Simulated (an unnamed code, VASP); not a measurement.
**AgCl in VASP and in the unnamed code**

Contents of INCAR:

```
PREC     = Accurate       # precision mode
ENCUT    = 500            # plane-wave cutoff, eV
EDIFF    = 1E-6           # SCF threshold, eV
ISMEAR   = 0              # smearing method
SIGMA    = 0.01           # smearing width, eV
LREAL    = F              # projectors in reciprocal space
LASPH    = T              # aspherical terms in the spheres
NELM     = 120            # most SCF steps
ALGO     = Normal         # electronic algorithm
ISIF     = 2              # what is computed and relaxed
LWAVE    = F              # write WAVECAR
LCHARG   = F              # write CHGCAR
GGA      = PS             # functional
NBANDS   = 16             # bands
GGA_COMPAT= F
```

File KPOINTS:

```
regular mesh
0
Gamma
  5 5 5
```

File POSCAR:

```
AgCl
1.0
    3.3638722485      0.0000000000      0.0000000000
    0.0000000000      3.3638722485      0.0000000000
    0.0000000000      0.0000000000      3.3638722485
Ag Cl
1 1
Direct
    0.0000000000      0.0000000000      0.0000000000
    0.5000000000      0.5000000000      0.5000000000
```

Input for the unnamed code:

```yaml
crystal:
  lattice:
    - [3.3638722485043027, 0.0, 0.0]
    - [0.0, 3.3638722485043027, 0.0]
    - [0.0, 0.0, 3.3638722485043027]
  atoms:
    - { symbol: Ag, position: [0.0, 0.0, 0.0] }
    - { symbol: Cl, position: [0.5, 0.5, 0.5] }
basis:
  ecutwfc: 435.382179935808
kpoints:
  mp_grid:
    grid: [5, 5, 5]
hamiltonian:
  xc: pbesol
scf:
  occupations:
    method: fixed
output:
  stress: true
```

Alike in both runs: task single point; functional PBEsol; k mesh 5 × 5 × 5; no spin polarisation.

|  | VASP | unnamed code |
| --- | --- | --- |
| version | VASP 6.6.1 | unnamed code |
| potentials or method | VASP PAW PBE potentials, release 64 (Ag, Cl), cutoff 500 eV | plane waves, PAW |
| occupations | gaussian, width 0.01 eV | fixed |
| valence electrons in the cell | 18 | 26 |

The unnamed code gave:

* pressure (GPa): -1.7

Task: Estimate VASP's values.

Result: Pressure (GPa): -1.8.

VASP's potentials were made for PBE, not for PBEsol. VASP's potentials hold 18 valence electrons a cell and the unnamed code's 26, so a difference there can come from the potentials and not from the codes.
